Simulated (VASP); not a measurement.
# Si12F in VASP: single point with PBE+D3(BJ)

Aim: the single point of Si12F with PBE+D3(BJ).

All numbers are computed with VASP 6.6.1; they aren't measurements. Logs are shortened: lines on timing, memory, paths and dates and some standing lists are left out, and cuts for length are marked.

### 1 The cell of the first run

The cell holds a slab with vacuum, 13 atoms: a = 7.667 Å, b = 5.422 Å, c = 20.688 Å, α = 90.00°, β = 90.00°, γ = 90.00°.

### 2 Single point, PBE+D3(BJ), collinear spin

INCAR reads:

```
PREC = Accurate ; ENCUT = 520
EDIFF = 1E-6 ; ISMEAR = 0
SIGMA = 0.05 ; LREAL = False
LASPH = True ; NELM = 200
ALGO = Normal ; ISIF = 2
LWAVE = False ; LCHARG = False
ISPIN = 2 ; MAGMOM = 0 0 0 0 0 0 0 0 0 0 0 0 1
LORBIT = 11 ; LDIPOL = True
IDIPOL = 3 ; DIPOL = 0.5 0.5 0.298
GGA = PE ; IVDW = 12
NBANDS = 44 ; GGA_COMPAT = False
NELMDL = -8
```

KPOINTS reads:

```
Automatic mesh
0
Gamma
  4 5 1
```

POSCAR reads:

```
Si12F
1.0
    7.6671881066      0.0000000000      0.0000000000
    0.0000000000      5.4215207028      0.0000000000
    0.0000000000      0.0000000000     20.6877892746
Si F
12 1
Direct
    0.2500000000      0.0000000000      0.1933507707
    0.7500000000      0.0000000000      0.1933507707
    0.0000000000      0.2500000000      0.1933507707
    0.5000000000      0.2500000000      0.1933507707
    0.0000000000      0.5038916242      0.2835650177
    0.5000000000      0.5038916242      0.2835650177
    0.2500000000      0.7461083758      0.2835650177
    0.7500000000      0.7461083758      0.2835650177
    0.2500000000      0.0085912032      0.3716099953
    0.7500000000      0.0085912032      0.3716099953
    0.0000000000      0.2414087968      0.3716099953
    0.5000000000      0.2414087968      0.3716099953
    0.2500000000      0.8419245365      0.4779529192
```

Potentials or basis: VASP PAW PBE potentials, release 64 (Si, F).

The run is started by

```
$ cat potpaw_PBE.64/Si/POTCAR potpaw_PBE.64/F/POTCAR > POTCAR
$ mpirun -np 1 vasp_std > vasp.out
```

OUTCAR:

```text
PREC = Accurate
   ENCUT = 520
   EDIFF = 1E-6
   ISMEAR = 0
   LREAL = False
   LASPH = True
   NELM = 200
   ISIF = 2
   ISPIN = 2
   LORBIT = 11
   GGA = PE
   IVDW = 12
   NELMDL = -8
 IVDW          = 12

 ion  position               nearest neighbor table
   1  0.250  0.000  0.193-   7 2.32   4 2.35   3 2.35
   2  0.750  0.000  0.193-   8 2.32   4 2.35   3 2.35
   3  0.000  0.250  0.193-   5 2.32   2 2.35   1 2.35
   4  0.500  0.250  0.193-   6 2.32   2 2.35   1 2.35
   5  0.000  0.504  0.284-  11 2.31   3 2.32   8 2.32   7 2.32
   6  0.500  0.504  0.284-  12 2.31   4 2.32   8 2.32   7 2.32
   7  0.250  0.746  0.284-   9 2.31   1 2.32   6 2.32   5 2.32
   8  0.750  0.746  0.284-  10 2.31   2 2.32   6 2.32   5 2.32
   9  0.250  0.009  0.372-  11 2.30  12 2.30   7 2.31  13 2.38
  10  0.750  0.009  0.372-  11 2.30  12 2.30   8 2.31
  11  0.000  0.241  0.372-   9 2.30  10 2.30   5 2.31
  12  0.500  0.241  0.372-   9 2.30  10 2.30   6 2.31
  13  0.250  0.842  0.478-   9 2.38

  LATTYP: Found a simple orthorhombic cell.
 ALAT       =     5.4215207028
 B/A-ratio  =     1.4142135624
 C/A-ratio  =     3.8158646639

  Lattice vectors:

 A1 = (   0.0000000000,  -5.4215207028,   0.0000000000)
 A2 = (   7.6671881066,   0.0000000000,   0.0000000000)
 A3 = (   0.0000000000,   0.0000000000,  20.6877892746)

Analysis of symmetry for initial positions (statically):
=====================================================================
 Subroutine PRICEL returns:
 Original cell was already a primitive cell.

 Routine SETGRP: Setting up the symmetry group for a
 simple orthorhombic supercell.

 Subroutine GETGRP returns: Found  2 space group operations
 (whereof  1 operations were pure point group operations)
 out of a pool of  8 trial point group operations.

The static configuration has the point symmetry C_1 .
 The point group associated with its full space group is C_1h.

Analysis of symmetry for dynamics (positions and initial velocities):
=====================================================================
 Subroutine PRICEL returns:
 Original cell was already a primitive cell.

 Routine SETGRP: Setting up the symmetry group for a
 simple orthorhombic supercell.

 Subroutine GETGRP returns: Found  2 space group operations
 (whereof  1 operations were pure point group operations)
 out of a pool of  8 trial point group operations.

The dynamic configuration has the point symmetry C_1 .
 The point group associated with its full space group is C_1h.

Analysis of structural, dynamic, and magnetic symmetry:
=====================================================================
 Subroutine PRICEL returns:
 Original cell was already a primitive cell.

 Routine SETGRP: Setting up the symmetry group for a
 simple orthorhombic supercell.

 Subroutine GETGRP returns: Found  2 space group operations
 (whereof  1 operations were pure point group operations)
 out of a pool of  8 trial point group operations.

The overall configuration has the point symmetry C_1 .
 The point group associated with its full space group is C_1h.

 Subroutine INISYM returns: Found  2 space group operations
 (whereof  1 operations are pure point group operations),
 and found     1 'primitive' translations

----------------------------------------------------------------------------------------

                                     Primitive cell

  volume of cell :     859.9463

  direct lattice vectors                    reciprocal lattice vectors
     7.667188107  0.000000000  0.000000000     0.130425912  0.000000000  0.000000000
     0.000000000  5.421520703  0.000000000     0.000000000  0.184450093  0.000000000
     0.000000000  0.000000000 20.687789275     0.000000000  0.000000000  0.048337693

  length of vectors
     7.667188107  5.421520703 20.687789275     0.130425912  0.184450093  0.048337693

  position of ions in fractional coordinates (direct lattice)
     0.250000000  0.000000000  0.193350771
     0.750000000  0.000000000  0.193350771
     0.000000000  0.250000000  0.193350771
     0.500000000  0.250000000  0.193350771
     0.000000000  0.503891624  0.283565018
     0.500000000  0.503891624  0.283565018
     0.250000000  0.746108376  0.283565018
     0.750000000  0.746108376  0.283565018
     0.250000000  0.008591203  0.371609995
     0.750000000  0.008591203  0.371609995
     0.000000000  0.241408797  0.371609995
     0.500000000  0.241408797  0.371609995
     0.250000000  0.841924537  0.477952919

  ion indices of the primitive-cell ions
   primitive index   ion index
                 1           1
                 2           2
                 3           3
                 4           4
[... 48 lines left out ...]
   number of dos      NEDOS =    301   number of ions     NIONS =     13
   total plane-waves  NPLWV = 384000
   dimension x,y,z NGX =    60 NGY =   40 NGZ =  160
   dimension x,y,z NGXF=   120 NGYF=   80 NGZF=  320
   ions per type =              12   1
   NGX,Y,Z   is equivalent  to a cutoff of  13.01, 12.27, 12.86 a.u.
   NGXF,Y,Z  is equivalent  to a cutoff of  26.02, 24.53, 25.72 a.u.
 SYSTEM =  unknown system
   PREC   = accura    normal or accurate (medium, high low for compatibility)
   ISTART =      0    job   : 0-new  1-cont  2-samecut
   ICHARG =      2    charge: 1-file 2-atom 10-const
   ISPIN  =      2    spin polarized calculation?
   LNONCOLLINEAR =      F non collinear calculations
   LSORBIT =      F    spin-orbit coupling
   LASPH  =      T    aspherical Exc in radial PAW
   ENCUT  =  520.0 eV  38.22 Ry    6.18 a.u.  14.26 10.08 38.47*2*pi/ulx,y,z
   NELM   =    200;   NELMIN=  2; NELMDL= -8     # of ELM steps
   EDIFF  = 0.1E-05   stopping-criterion for ELM
   LREAL  =      F    real-space projection
   EDIFFG = 0.1E-04   stopping-criterion for IOM
   NSW    =      0    number of steps for IOM
   IBRION =     -1    ionic relax: 0-MD 1-quasi-New 2-CG
   NFREE  =      0    steps in history (QN), initial steepest desc. (CG)
   ISIF   =      2    stress and relaxation
   ISYM   =      2    0-nonsym 1-usesym 2-fastsym
   POTIM  = 0.5000    time-step for ionic-motion
   TEBEG  =    0.0;   TEEND  =   0.0 temperature during run
   PSTRESS=    0.0 pullay stress
   NELECT =      55.0000    total number of electrons
   NUPDOWN=      -1.0000    fix difference up-down
   EMIN   =  10.00;   EMAX   =-10.00  energy-range for DOS
   EFERMI =   0.00;   METHOD = LEGACY
   ISMEAR =     0;   SIGMA  =   0.05  broadening in eV -4-tet -1-fermi 0-gaus
   EFERMI_NEDOS =   21; number of points for ismear=-14 and -15
   IALGO  =     38    algorithm
   IMIX   =      4    mixing-type and parameters
     AMIX     =   0.40;   BMIX     =  1.00
     AMIX_MAG =   1.60;   BMIX_MAG =  1.00
  volume/ion in A,a.u.               =      66.15       446.40
  Fermi-wavevector in a.u.,A,eV,Ry     =   0.654694  1.237193  5.831794  0.428625
  Thomas-Fermi vector in A             =   1.725334
   LORBIT       =     11    0 simple, 1 ext, 2 COOP (PROOUT), +10 PAW based schemes
   GGA     = PE    functional components
   LHFCALC =     F    Hartree Fock is set to
   AEXX    =    0.0000 exact exchange contribution
   IVDW    =    12    specifies the selected vdW correction
   LEPSILON=     F    determine dielectric tensor
   LRPA    =     F    only Hartree local field effects (RPA)
 spin polarized calculation
 Gauss-broadening in eV      SIGMA  =   0.05
  energy-cutoff  :      520.00
  volume of cell :      859.95
 maximum number of plane-waves:     23198
 NGX is ok and might be reduce to    60

 dipolmoment           0.000000      0.000000     -0.108221 electrons x Angstroem

 number of electron      55.0000006 magnetization       0.3454375

 dipolmoment           0.000000      0.000000      0.481052 electrons x Angstroem

 Free energy of the ion-electron system (eV)
  ---------------------------------------------------
  ext. energy  EPLUGINS =         0.00000000
  ---------------------------------------------------
  free energy    TOTEN  =       -60.66078573 eV

  energy without entropy =      -60.64949673  energy(sigma->0) =      -60.65514123

 E-fermi :  -2.5529     XC(G=0):  -3.5337

 val. band max:       -2.5664839071   @ k =   0.0000   0.4000   0.0000
 cond. band min:      -2.5276644574   @ k =   0.5000   0.2000   0.0000
 fundamental gap:      0.0388194497
 Fermi energy:        -2.5528585134

 spin component 1

 k-point     1 :       0.0000    0.0000    0.0000
  band No.  band energies     occupation
      1     -22.6133      1.00000
      2     -14.0220      1.00000
      3     -12.1556      1.00000
      4     -11.9459      1.00000
      5     -11.9335      1.00000
      6     -10.6927      1.00000
[... 367 lines left out ...]
     38       1.0121      0.00000
     39       1.8690      0.00000
 Fermi energy:        -2.5528585134

 spin component 2

 k-point     1 :       0.0000    0.0000    0.0000
  band No.  band energies     occupation
      1     -22.6083      1.00000
      2     -14.0039      1.00000
      3     -12.1297      1.00000
      4     -11.9252      1.00000
      5     -11.9167      1.00000
      6     -10.6696      1.00000
[... 367 lines left out ...]
     38       1.0278      0.00000
     39       1.8966      0.00000
 [bands above 39 left out]

------------------------ aborting loop because EDIFF is reached ----------------------------------------

 vacuum level on the upper side and lower side of the slab       (xc-potential included)         1.006        -1.035

 Edisp (eV)   -3.07443

 E8    (eV) :    -1.3317

  FORCE on cell =-STRESS in cart. coord.  units (eV):
  Direction    XX          YY          ZZ          XY          YZ          ZX
  --------------------------------------------------------------------------------------
  -------------------------------------------------------------------------------------
  Total       1.29742    -0.13911    -5.29943     0.00000     3.41851     0.00000
  in kB       2.41724    -0.25918    -9.87344     0.00000     6.36907     0.00000
  external pressure =       -2.57 kB  Pullay stress =        0.00 kB

 VOLUME and BASIS-vectors are now :
 -----------------------------------------------------------------------------
  energy-cutoff  :      520.00
  volume of cell :      859.95
      direct lattice vectors                 reciprocal lattice vectors
     7.667188107  0.000000000  0.000000000     0.130425912  0.000000000  0.000000000
     0.000000000  5.421520703  0.000000000     0.000000000  0.184450093  0.000000000
     0.000000000  0.000000000 20.687789275     0.000000000  0.000000000  0.048337693

 POSITION                                       TOTAL-FORCE (eV/Angst)
 -----------------------------------------------------------------------------------
      1.91680      0.00000      4.00000         0.000000      0.425898     -0.128221
      5.75039      0.00000      4.00000         0.000000      0.514920     -0.158179
      0.00000      1.35538      4.00000        -0.039041     -0.591452      0.011296
      3.83359      1.35538      4.00000         0.039041     -0.591452      0.011296
      0.00000      2.73186      5.86633         0.051590     -0.131672      0.125371
      3.83359      2.73186      5.86633        -0.051590     -0.131672      0.125371
      1.91680      4.04504      5.86633         0.000000     -0.094332     -0.255023
      5.75039      4.04504      5.86633         0.000000      0.087961     -0.010283
      1.91680      0.04658      7.68779         0.000000     -0.719485      2.754588
      5.75039      0.04658      7.68779         0.000000     -0.018945      0.125555
      0.00000      1.30880      7.68779        -0.188299      0.162503      0.117632
      3.83359      1.30880      7.68779         0.188299      0.162503      0.117632
      1.91680      4.56451      9.88779         0.000000      0.925225     -2.837035
 -----------------------------------------------------------------------------------
    total drift:                               -0.000000     -0.000034     -0.000309

  FREE ENERGIE OF THE ION-ELECTRON SYSTEM (eV)
  ---------------------------------------------------
  free  energy   TOTEN  =       -63.7352149971 eV

  energy  without entropy=      -63.7239259978  energy(sigma->0) =      -63.72957050

 vacuum level on the upper side and lower side of the slab         4.438         2.344

 total charge

# of ion       s       p       d       tot
------------------------------------------
    1        0.802   0.845   0.000   1.646
    2        0.805   0.841   0.000   1.646
    3        0.810   0.831   0.000   1.640
    4        0.810   0.831   0.000   1.640
    5        0.777   0.921   0.000   1.699
    6        0.777   0.921   0.000   1.699
    7        0.778   0.930   0.000   1.708
    8        0.781   0.915   0.000   1.696
    9        0.786   0.804   0.000   1.590
   10        0.805   0.855   0.000   1.660
   11        0.806   0.857   0.000   1.663
   12        0.806   0.857   0.000   1.663
   13        1.744   4.200   0.000   5.944
--------------------------------------------------
tot         11.288  14.609   0.000  25.897

 magnetization (x)

# of ion       s       p       d       tot
------------------------------------------
    1        0.005   0.025   0.000   0.030
    2        0.003   0.022   0.000   0.024
    3        0.002   0.016   0.000   0.019
    4        0.002   0.016   0.000   0.019
    5        0.001   0.003   0.000   0.004
    6        0.001   0.003   0.000   0.004
    7        0.001   0.004   0.000   0.005
    8        0.000   0.003   0.000   0.004
    9        0.000   0.002   0.000   0.002
   10        0.000   0.006   0.000   0.006
   11       -0.000   0.003   0.000   0.002
   12       -0.000   0.003   0.000   0.002
   13        0.000   0.003   0.000   0.003
--------------------------------------------------
tot          0.015   0.109   0.000   0.124
```

Run time: 39 min. Hardware: 1 thread of Intel Xeon 8259CL, shared host; peak memory 1.4 GiB.

Results:

| Item | Value |
| --- | --- |
| Free energy | -63.7352 eV |
| Largest force | 2.984 eV/Å |
| Net moment | 0.35 μB per cell |
| Site moments | Si +0.03, +0.02, +0.00, +0.01 (each value once); F +0.00 μB |
| Valence electrons inside the program's atomic spheres | Si 1.65, 1.64, 1.70, 1.71, 1.59, 1.66 (each value once); F 5.94 |
| Dispersion energy per atom | -0.236 eV |

Forces in eV/Å, atoms in the order of the input:
```
Si   0.000  0.426 -0.128
Si   0.000  0.515 -0.158
Si  -0.039 -0.591  0.011
Si   0.039 -0.591  0.011
Si   0.052 -0.132  0.125
Si  -0.052 -0.132  0.125
Si   0.000 -0.094 -0.255
Si   0.000  0.088 -0.010
Si   0.000 -0.719  2.755
Si   0.000 -0.019  0.126
Si  -0.188  0.163  0.118
Si   0.188  0.163  0.118
F    0.000  0.925 -2.837
```
